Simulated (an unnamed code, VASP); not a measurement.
**One calculation of AlNi3, two programs**

Contents of INCAR:

```
ALGO = Fast
EDIFF = 1E-7
ENCUT = 520
GGA = PS
ISIF = 2
ISMEAR = 0
LASPH = True
LCHARG = False
LREAL = False
LWAVE = False
NBANDS = 24
NELM = 100
PREC = Accurate
SIGMA = 0.15
```

KPOINTS

```
k-points
0
Gamma
  14 14 14
```

POSCAR

```
AlNi3
1.0
    0.2814253975      2.9753507085      2.9753507085
    2.9753507085      0.2814253975      2.9753507085
    2.9753507085      2.9753507085      0.2814253975
Al Ni
1 3
Direct
    0.5000000000      0.5000000000      0.5000000000
    0.2500000000      0.2500000000      0.2500000000
    0.0000000000      0.0000000000      0.0000000000
    0.7500000000      0.7500000000      0.7500000000
```

Input for the unnamed code:

```yaml
crystal:
  lattice:
    - [0.2814253975, 2.9753507085, 2.9753507085]
    - [2.9753507085, 0.2814253975, 2.9753507085]
    - [2.9753507085, 2.9753507085, 0.2814253975]
  atoms:
    - { symbol: Al, position: [0.5, 0.5, 0.5] }
    - { symbol: Ni, position: [0.25, 0.25, 0.25] }
    - { symbol: Ni, position: [0.0, 0.0, 0.0] }
    - { symbol: Ni, position: [0.75, 0.75, 0.75] }
basis:
  ecutwfc: 520.0
kpoints:
  mp_grid: { grid: [14, 14, 14] }
hamiltonian:
  xc: pbesol
  pseudopotentials: { kind: paw, paw: { folder: soft_1 } }
scf:
  occupations: { method: gaussian, width: 0.15 }
output:
  forces: true
  stress: true
  eigenvalues: true
  write_density: true
  write_potential: true
  elf: true
  volumetric_format: npy
```

Alike in both runs: task single point; functional PBEsol; k mesh 14 × 14 × 14; occupations gaussian, width 0.15 eV; no spin polarisation.

|  | VASP | unnamed code |
| --- | --- | --- |
| version | VASP 6.6.1 | unnamed code |
| potentials or method | VASP PAW PBE potentials, release 64 (Al, Ni) | scalar-relativistic, plane waves, PAW |
| plane-wave cutoff (eV) | 520 | 520 |
| valence electrons in the cell | 33 | 57 |

The unnamed code gave:

| Property | Result |
| --- | --- |
| gap on the k mesh at the Fermi level (eV) | none |
| pressure (GPa) | -2.0 |
| traceless stress, the component that is largest in VASP (GPa) | -9.90 |
| rms of the force components (eV/Å) | 0.038 |

Estimate VASP's values.

gap on the k mesh at the Fermi level (eV): none; pressure (GPa): -1.9; traceless stress, the component that is largest in VASP (GPa): -9.81; rms of the force components (eV/Å): 0.035.

VASP's potentials were made for PBE, not for PBEsol, and the unnamed code warns of the same on its side. Atom by atom the forces differ by 0.004 eV/Å (rms over components). A gap of «none» marks a metal or a gap that the smearing closes. VASP's potentials hold 33 valence electrons a cell and the unnamed code's 57, so a difference there can come from the potentials and not from the codes.

Run times:

- unnamed code: 11 s of wall time on 4 threads of an AMD EPYC 7R43 (Zen 3), started by `dft run input.yaml --threads 4 --pin off --max-ram 8192MiB --backend cpu --events-out ev --progress --plain --runs-dir out`.

Each run was timed once on a shared host, so it is rough. A run may also have computed things that aren't shown. The unnamed code was a development build.
